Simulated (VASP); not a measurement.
# Mn (P6_3/mmc) in VASP: notebook

The runs below take Mn through single point, relaxation of cell and atoms, with r2SCAN.

Everything below comes from runs of VASP 6.6.1. Logs are shortened: lines on timing, memory, paths and dates and some standing lists are left out, and cuts for length are marked.

**1. The cell of the first run**

Symmetry: P6_3/mmc, No. 194, hexagonal system. The conventional cell has a = 3.673 Å, b = 3.673 Å, c = 4.279 Å, α = 90.00°, β = 90.00°, γ = 120.00°. Within 2.8 Å of Mn (site symmetry -6m2) lie 5 Mn at 2.12 to 2.14 Å. Within 2.8 Å of Mn (site symmetry -6m2) lie 3 Mn at 2.12 Å.

This isn't the form of Mn at room conditions, which is a 58-atom cubic cell.

**2. Single point, r2SCAN**

Input file POSCAR:

```
Mn
1.0
    3.6727672478      0.0000000000      0.0000000000
   -1.8363836239      3.1807097388      0.0000000000
    0.0000000000      0.0000000000      4.2792405605
Mn
4
Direct
    0.0000000000      0.0000000000      0.2500000000
    0.0000000000      0.0000000000      0.7500000000
    0.3333333333      0.6666666667      0.7500000000
    0.6666666667      0.3333333333      0.2500000000
```

Input file INCAR.step1:

```
ALGO = Normal ; EDIFF = 1E-4
ENCUT = 520 ; GGA = PE
ISMEAR = 0 ; LASPH = T
LCHARG = F ; LREAL = F
LWAVE = T ; NBANDS = 34
NELM = 100 ; PREC = Accurate
SIGMA = 0.1
```

Input file INCAR.step2:

```
ALGO = Normal ; EDIFF = 1E-6
ENCUT = 520 ; ISIF = 2
ISMEAR = 0 ; ISTART = 1
LASPH = T ; LCHARG = F
LMIXTAU = T ; LREAL = F
LWAVE = F ; METAGGA = R2SCAN
NBANDS = 34 ; NELM = 100
PREC = Accurate ; SIGMA = 0.1
```

Input file KPOINTS:

```
k-points
0
Gamma
  6 6 4
```

Potentials or basis: VASP PAW PBE potentials, release 64 (Mn_pv).

Command:

```bash
$ cat potpaw_PBE.64/Mn_pv/POTCAR > POTCAR
$ cp INCAR.step1 INCAR
$ mpirun -np 1 vasp_std > vasp.out
$ cp INCAR.step2 INCAR
$ mpirun -np 1 vasp_std > vasp.out
```

OUTCAR:

```text
EDIFF = 1E-6
   ENCUT = 520
   ISIF = 2
   ISMEAR = 0
   ISTART = 1
   LASPH = T
   LREAL = F
   METAGGA = R2SCAN
   NELM = 100
   PREC = Accurate

 ion  position               nearest neighbor table
   1  0.000  0.000  0.250-   4 2.12   4 2.12   4 2.12   2 2.14   2 2.14   3 3.01   3 3.01   3 3.01
                             3 3.01   3 3.01   3 3.01
   2  0.000  0.000  0.750-   3 2.12   3 2.12   3 2.12   1 2.14   1 2.14   4 3.01   4 3.01   4 3.01
                             4 3.01   4 3.01   4 3.01
   3  0.333  0.667  0.750-   2 2.12   2 2.12   2 2.12   1 3.01   1 3.01   4 3.01   4 3.01   4 3.01
                             4 3.01   1 3.01   1 3.01   1 3.01   1 3.01   4 3.01   4 3.01
   4  0.667  0.333  0.250-   1 2.12   1 2.12   1 2.12   3 3.01   2 3.01   2 3.01   3 3.01   3 3.01
                             3 3.01   2 3.01   2 3.01   2 3.01   2 3.01   3 3.01   3 3.01

  LATTYP: Found a hexagonal cell.
 ALAT       =     3.6727672478
 C/A-ratio  =     1.1651270750

  Lattice vectors:

 A1 = (   3.6727672478,   0.0000000000,   0.0000000000)
 A2 = (  -1.8363836239,   3.1807097388,   0.0000000000)
 A3 = (   0.0000000000,   0.0000000000,   4.2792405605)

Analysis of symmetry for initial positions (statically):
=====================================================================
 Subroutine PRICEL returns:
 Original cell was already a primitive cell.

 Routine SETGRP: Setting up the symmetry group for a
 hexagonal supercell.

 Subroutine GETGRP returns: Found 24 space group operations
 (whereof 12 operations were pure point group operations)
 out of a pool of 24 trial point group operations.

The static configuration has the point symmetry D_3d.
 The point group associated with its full space group is D_6h.

Analysis of symmetry for dynamics (positions and initial velocities):
=====================================================================
 Subroutine PRICEL returns:
 Original cell was already a primitive cell.

 Routine SETGRP: Setting up the symmetry group for a
 hexagonal supercell.

 Subroutine GETGRP returns: Found 24 space group operations
 (whereof 12 operations were pure point group operations)
 out of a pool of 24 trial point group operations.

The dynamic configuration has the point symmetry D_3d.
 The point group associated with its full space group is D_6h.

 Subroutine INISYM returns: Found 24 space group operations
 (whereof 12 operations are pure point group operations),
 and found     1 'primitive' translations

----------------------------------------------------------------------------------------

                                     Primitive cell

  volume of cell :      49.9901

  direct lattice vectors                    reciprocal lattice vectors
     3.672767248  0.000000000  0.000000000     0.272274264  0.157197620  0.000000000
    -1.836383624  3.180709739  0.000000000     0.000000000  0.314395239  0.000000000
     0.000000000  0.000000000  4.279240560     0.000000000  0.000000000  0.233686325

  length of vectors
     3.672767248  3.672767248  4.279240560     0.314395239  0.314395239  0.233686325

  position of ions in fractional coordinates (direct lattice)
     0.000000000  0.000000000  0.250000000
     0.000000000  0.000000000  0.750000000
     0.333333333  0.666666667  0.750000000
     0.666666667  0.333333333  0.250000000

  ion indices of the primitive-cell ions
   primitive index   ion index
                 1           1
                 2           2
                 3           3
                 4           4

----------------------------------------------------------------------------------------

 KPOINTS: k-points

Automatic generation of k-mesh.
 Grid dimensions read from file:
 generate k-points for:    6    6    4

 Generating k-lattice:

  Cartesian coordinates                     Fractional coordinates (reciprocal lattice)
     0.045379044  0.026199603  0.000000000     0.166666667  0.000000000  0.000000000
     0.000000000  0.052399207  0.000000000     0.000000000  0.166666667  0.000000000
     0.000000000  0.000000000  0.058421581     0.000000000  0.000000000  0.250000000

  Length of vectors
     0.052399207  0.052399207  0.058421581

  Shift w.r.t. Gamma in fractional coordinates (k-lattice)
     0.000000000  0.000000000  0.000000000

 Subroutine IBZKPT returns following result:
 ===========================================

 Found     21 irreducible k-points:

 Following reciprocal coordinates:
            Coordinates               Weight
  0.000000  0.000000  0.000000      1.000000
  0.166667  0.000000  0.000000      6.000000
  0.333333  0.000000  0.000000      6.000000
  0.500000  0.000000  0.000000      3.000000
  0.166667  0.166667  0.000000      6.000000
  0.333333  0.166667  0.000000     12.000000
[... 13 lines left out ...]
  0.333333  0.166667  0.500000     12.000000
  0.333333  0.333333  0.500000      2.000000
   k-points           NKPTS =     21   k-points in BZ     NKDIM =     21   number of bands    NBANDS=     34
   number of dos      NEDOS =    301   number of ions     NIONS =      4
   total plane-waves  NPLWV =  25088
   dimension x,y,z NGX =    28 NGY =   28 NGZ =   32
   dimension x,y,z NGXF=    56 NGYF=   56 NGZF=   64
   ions per type =               4
   NGX,Y,Z   is equivalent  to a cutoff of  12.67, 12.67, 12.43 a.u.
   NGXF,Y,Z  is equivalent  to a cutoff of  25.35, 25.35, 24.86 a.u.
 SYSTEM =  unknown system
   PREC   = accura    normal or accurate (medium, high low for compatibility)
   ISTART =      1    job   : 0-new  1-cont  2-samecut
   ICHARG =      0    charge: 1-file 2-atom 10-const
   ISPIN  =      1    spin polarized calculation?
   LNONCOLLINEAR =      F non collinear calculations
   LSORBIT =      F    spin-orbit coupling
   LASPH  =      T    aspherical Exc in radial PAW
   ENCUT  =  520.0 eV  38.22 Ry    6.18 a.u.   6.83  6.83  7.96*2*pi/ulx,y,z
   NELM   =    100;   NELMIN=  2; NELMDL=  0     # of ELM steps
   EDIFF  = 0.1E-05   stopping-criterion for ELM
   LREAL  =      F    real-space projection
   EDIFFG = 0.1E-04   stopping-criterion for IOM
   NSW    =      0    number of steps for IOM
   IBRION =     -1    ionic relax: 0-MD 1-quasi-New 2-CG
   NFREE  =      0    steps in history (QN), initial steepest desc. (CG)
   ISIF   =      2    stress and relaxation
   ISYM   =      2    0-nonsym 1-usesym 2-fastsym
   POTIM  = 0.5000    time-step for ionic-motion
   TEBEG  =    0.0;   TEEND  =   0.0 temperature during run
   PSTRESS=    0.0 pullay stress
   NELECT =      52.0000    total number of electrons
   NUPDOWN=      -1.0000    fix difference up-down
   EMIN   =  10.00;   EMAX   =-10.00  energy-range for DOS
   EFERMI =   0.00;   METHOD = LEGACY
   ISMEAR =     0;   SIGMA  =   0.10  broadening in eV -4-tet -1-fermi 0-gaus
   EFERMI_NEDOS =   21; number of points for ismear=-14 and -15
   IALGO  =     38    algorithm
   IMIX   =      4    mixing-type and parameters
     AMIX     =   0.40;   BMIX     =  1.00
     AMIX_MAG =   1.60;   BMIX_MAG =  1.00
  volume/ion in A,a.u.               =      12.50        84.34
  Fermi-wavevector in a.u.,A,eV,Ry     =   1.658751  3.134585 37.435822  2.751455
  Thomas-Fermi vector in A             =   2.746278
   LORBIT       =      0    0 simple, 1 ext, 2 COOP (PROOUT), +10 PAW based schemes
   METAGGA = R2SCAN    functional components
   LHFCALC =     F    Hartree Fock is set to
   AEXX    =    0.0000 exact exchange contribution
   IVDW    =     0    specifies the selected vdW correction
   LEPSILON=     F    determine dielectric tensor
   LRPA    =     F    only Hartree local field effects (RPA)
 non-spin polarized calculation
 Gauss-broadening in eV      SIGMA  =   0.10
  energy-cutoff  :      520.00
  volume of cell :       49.99
 maximum number of plane-waves:      1364
 NGX is ok and might be reduce to    28
   NGX = 13   NGY = 13   NGZ = 15

 number of electron      52.0000038 magnetization

 Free energy of the ion-electron system (eV)
  ---------------------------------------------------
  ext. energy  EPLUGINS =         0.00000000
  ---------------------------------------------------
  free energy    TOTEN  =       -53.87543188 eV

  energy without entropy =      -53.85137320  energy(sigma->0) =      -53.86340254

 E-fermi :   8.8139     XC(G=0): -14.0406

 val. band max:        8.7725519806   @ k =   0.1667   0.0000   0.5000
 cond. band min:       8.8244497709   @ k =   0.3333   0.0000   0.2500
 fundamental gap:      0.0518977903
 Fermi energy:         8.8138568447

 k-point     1 :       0.0000    0.0000    0.0000
  band No.  band energies     occupation
      1     -42.2295      2.00000
      2     -41.8235      2.00000
      3     -41.8234      2.00000
      4     -41.7018      2.00000
      5     -41.7017      2.00000
      6     -41.0974      2.00000
[... 26 lines left out ...]
     33      10.1724      0.00000
     34      10.7856      0.00000

 k-point     2 :       0.1667    0.0000    0.0000
  band No.  band energies     occupation
      1     -42.2225      2.00000
      2     -41.8534      2.00000
      3     -41.7788      2.00000
      4     -41.7194      2.00000
      5     -41.6455      2.00000
      6     -41.1002      2.00000
[... 26 lines left out ...]
     33      10.8742      0.00000
     34      11.2315      0.00000

 k-point     3 :       0.3333    0.0000    0.0000
  band No.  band energies     occupation
      1     -42.2084      2.00000
      2     -41.9075      2.00000
      3     -41.7550      2.00000
      4     -41.6626      2.00000
      5     -41.5199      2.00000
      6     -41.1055      2.00000
[... 26 lines left out ...]
     33      11.0949      0.00000
     34      12.3769      0.00000

 k-point     4 :       0.5000    0.0000    0.0000
  band No.  band energies     occupation
      1     -42.2013      2.00000
      2     -41.9323      2.00000
      3     -41.7726      2.00000
      4     -41.5778      2.00000
      5     -41.4497      2.00000
      6     -41.1081      2.00000
[... 26 lines left out ...]
     33      11.1698      0.00000
     34      11.4519      0.00000

 k-point     5 :       0.1667    0.1667    0.0000
  band No.  band energies     occupation
      1     -42.2120      2.00000
      2     -41.8871      2.00000
      3     -41.8019      2.00000
      4     -41.6388      2.00000
      5     -41.5529      2.00000
      6     -41.1028      2.00000
[... 510 lines left out ...]
 k-point    19 :       0.1667    0.1667    0.5000
  band No.  band energies     occupation
      1     -41.8291      2.00000
      2     -41.8291      2.00000
      3     -41.6108      2.00000
      4     -41.6108      2.00000
      5     -41.4965      2.00000
      6     -41.4965      2.00000
[... 26 lines left out ...]
     33      10.0297      0.00000
     34      10.0297      0.00000

 k-point    20 :       0.3333    0.1667    0.5000
  band No.  band energies     occupation
      1     -41.8741      2.00000
      2     -41.8741      2.00000
      3     -41.4892      2.00000
      4     -41.4892      2.00000
      5     -41.4509      2.00000
      6     -41.4509      2.00000
[... 26 lines left out ...]
     33      10.6876      0.00000
     34      10.6876      0.00000

 k-point    21 :       0.3333    0.3333    0.5000
  band No.  band energies     occupation
      1     -41.9031      2.00000
      2     -41.9031      2.00000
      3     -41.4747      2.00000
      4     -41.4747      2.00000
      5     -41.2953      2.00000
      6     -41.2953      2.00000
[... 26 lines left out ...]
     33      11.3634      0.00000
     34      11.3634      0.00000

------------------------ aborting loop because EDIFF is reached ----------------------------------------

  FORCE on cell =-STRESS in cart. coord.  units (eV):
  Direction    XX          YY          ZZ          XY          YZ          ZX
  --------------------------------------------------------------------------------------
  -------------------------------------------------------------------------------------
  Total        0.3729504      0.3729504      0.2255308     -0.0000000     -0.0000000      0.0000000
  in kB       11.9530156     11.9530156      7.2282357     -0.0000000     -0.0000000      0.0000000
  external PRESSURE =      10.3780890 kB  Pullay stress =       0.0000000 kB

 VOLUME and BASIS-vectors are now :
 -----------------------------------------------------------------------------
  energy-cutoff  :      520.00
  volume of cell :       49.99
      direct lattice vectors                 reciprocal lattice vectors
     3.672767248  0.000000000  0.000000000     0.272274264  0.157197620  0.000000000
    -1.836383624  3.180709739  0.000000000     0.000000000  0.314395239  0.000000000
     0.000000000  0.000000000  4.279240560     0.000000000  0.000000000  0.233686325

 POSITION                                       TOTAL-FORCE (eV/Angst)
 -----------------------------------------------------------------------------------
      0.00000      0.00000      1.06981         0.000000     -0.000000      0.000000
      0.00000      0.00000      3.20943        -0.000000      0.000000      0.000000
     -0.00000      2.12047      3.20943        -0.000000      0.000000     -0.000000
      1.83638      1.06024      1.06981        -0.000000      0.000000      0.000000
 -----------------------------------------------------------------------------------
    total drift:                                0.000000     -0.000000      0.000000

  FREE ENERGIE OF THE ION-ELECTRON SYSTEM (eV)
  ---------------------------------------------------
  free  energy   TOTEN  =       -53.8754318798 eV

  energy  without entropy=      -53.8513732010  energy(sigma->0) =      -53.86340254
```

Run time: 72 s. Hardware: 1 thread of Intel Xeon 6975P-C (Granite Rapids), shared host; peak memory 0.17 GiB.

What came out:

```yaml
Free_energy: -53.8754 eV
Pressure: 1.0 GPa
Band_gap_on_the_k_mesh: zero (bands 26 and 27 overlap by 1.19 eV)
```

Stress tensor (GPa, compression positive):
```
1.20 0.00 0.00
0.00 1.20 0.00
0.00 0.00 0.72
```

Levels at points of the mesh, in eV from the Fermi level:
| k point | band 23 | band 24 | band 25 | band 26 | band 27 | band 28 | band 29 | band 30 |
| --- | --- | --- | --- | --- | --- | --- | --- | --- |
| (0.00, 0.00, 0.00) | -1.48 | -1.08 | -1.08 | -0.76 | -0.76 | -0.28 | -0.19 | 0.94 |
| (0.50, 0.00, 0.00) | -1.67 | -1.64 | -0.32 | 0.30 | 0.46 | 1.15 | 1.24 | 1.31 |
| (0.00, 0.00, 0.50) | -1.67 | -1.67 | -0.60 | -0.60 | -0.60 | -0.60 | 0.22 | 0.22 |
| (0.50, 0.00, 0.50) | -2.12 | -2.12 | -0.73 | -0.73 | 0.96 | 0.96 | 0.97 | 0.97 |

Caveat: the k points lie up to 0.37 Å⁻¹ apart, too coarse for converged energies and pressures of a metal; the PAW data sets were made with another functional, which shifts forces and pressure a little; the run has no spin polarisation.

**3. Relaxation of cell and atoms, r2SCAN**

This run uses another cell than the first one, of 12.58 Å³/atom.

Input file POSCAR:

```
Mn
1.0
    3.6568867433      0.0000000000      0.0000000000
   -1.8284433717      3.1669568185      0.0000000000
    0.0000000000      0.0000000000      4.3452601904
Mn
4
Direct
    0.0000000000      0.0000000000      0.2500000000
    0.0000000000      0.0000000000      0.7500000000
    0.3333333333      0.6666666667      0.7500000000
    0.6666666667      0.3333333333      0.2500000000
```

Input file INCAR.step1:

```
SYSTEM = Mn
PREC = Accurate
ENCUT = 600
ISMEAR = 0
SIGMA = 0.1
LREAL = .FALSE.
LASPH = .TRUE.
NELM = 100
GGA = PE
ALGO = Normal
EDIFF = 1E-4
LWAVE = .TRUE.
LCHARG = .FALSE.
```

Input file INCAR.step2:

```
SYSTEM = Mn
PREC = Accurate
ENCUT = 600
EDIFF = 1E-7
ISMEAR = 0
SIGMA = 0.1
LREAL = .FALSE.
LASPH = .TRUE.
NELM = 100
ALGO = Normal
ISIF = 3
LWAVE = .FALSE.
LCHARG = .FALSE.
METAGGA = R2SCAN
LMIXTAU = .TRUE.
IBRION = 2
NSW = 90
EDIFFG = -0.04
ISTART = 1
```

Input file KPOINTS:

```
regular mesh
0
G
  6 6 4
  0 0 0
```

Potentials or basis: VASP PAW PBE potentials, release 64 (Mn_pv).

Command:

```bash
$ cat potpaw_PBE.64/Mn_pv/POTCAR > POTCAR
$ cp INCAR.step1 INCAR
$ mpirun -np 1 vasp_std > vasp.out
$ cp INCAR.step2 INCAR
$ mpirun -np 1 vasp_std > vasp.out
```

Wall time 3.5 min (1 thread of Intel Xeon 6975P-C (Granite Rapids), shared host); peak memory 0.19 GiB.

The run converged. Its results:

```yaml
Free_energy: -53.8784 eV
Relaxed_volume: 12.56 Å³/atom
Relaxed_cell: a = 3.680 Å, b = 3.680 Å, c = 4.284 Å, α = 90.00°, β = 90.00°, γ = 120.00°
Space_group_after_relaxing_to_0.1_Å: P6_3/mmc (No. 194)
Energy_gained_by_relaxing: 3.4 meV/atom
Ionic_steps: 3
Pressure_after_relaxing: -0.2 GPa
Band_gap_on_the_k_mesh: zero (bands 26 and 27 overlap by 1.18 eV)
```

Step by step:
```tsv
step	energy change (eV)	largest force (eV/Å)	pressure (GPa)	volume (Å³)
1	0.0000	0.0000	-0.18	50.32
2	-0.0132	0.0000	-0.15	50.21
3	-0.0137	0.0000	-0.17	50.23
```

Final structure:
```cif
data_structure
_symmetry_space_group_name_H-M 'P 1'
_symmetry_Int_Tables_number 1
_cell_length_a 3.6796
_cell_length_b 3.6796
_cell_length_c 4.2836
_cell_angle_alpha 90.000
_cell_angle_beta 90.000
_cell_angle_gamma 120.000
_cell_volume 50.23
loop_
_atom_site_label
_atom_site_type_symbol
_atom_site_fract_x
_atom_site_fract_y
_atom_site_fract_z
_atom_site_occupancy
Mn1 Mn 0.00000 0.00000 0.25000 1
Mn2 Mn 0.00000 0.00000 0.75000 1
Mn3 Mn 0.33333 0.66667 0.75000 1
Mn4 Mn 0.66667 0.33333 0.25000 1
```

Levels at points of the mesh, in eV from the Fermi level:
```csv
k point,band 24,band 25,band 26,band 27,band 28,band 29
"(0.00, 0.00, 0.00)",-1.08,-1.08,-0.75,-0.75,-0.28,-0.18
"(0.50, 0.00, 0.00)",-1.63,-0.31,0.29,0.46,1.15,1.23
"(0.00, 0.00, 0.50)",-1.66,-0.60,-0.60,-0.60,-0.60,0.21
"(0.50, 0.00, 0.50)",-2.11,-0.73,-0.73,0.96,0.96,0.97
```

Caveat: the k points lie up to 0.37 Å⁻¹ apart in the final cell, too coarse for converged energies and pressures of a metal; the PAW data sets were made with another functional, which shifts forces and pressure a little; the run has no spin polarisation. Spin polarisation is off, so any magnetic state and its effect on volume and gap are missing.

(Part 1 of 2 ends here.)

The gap in the log of VASP goes by the Fermi energy; the results here count the filled bands.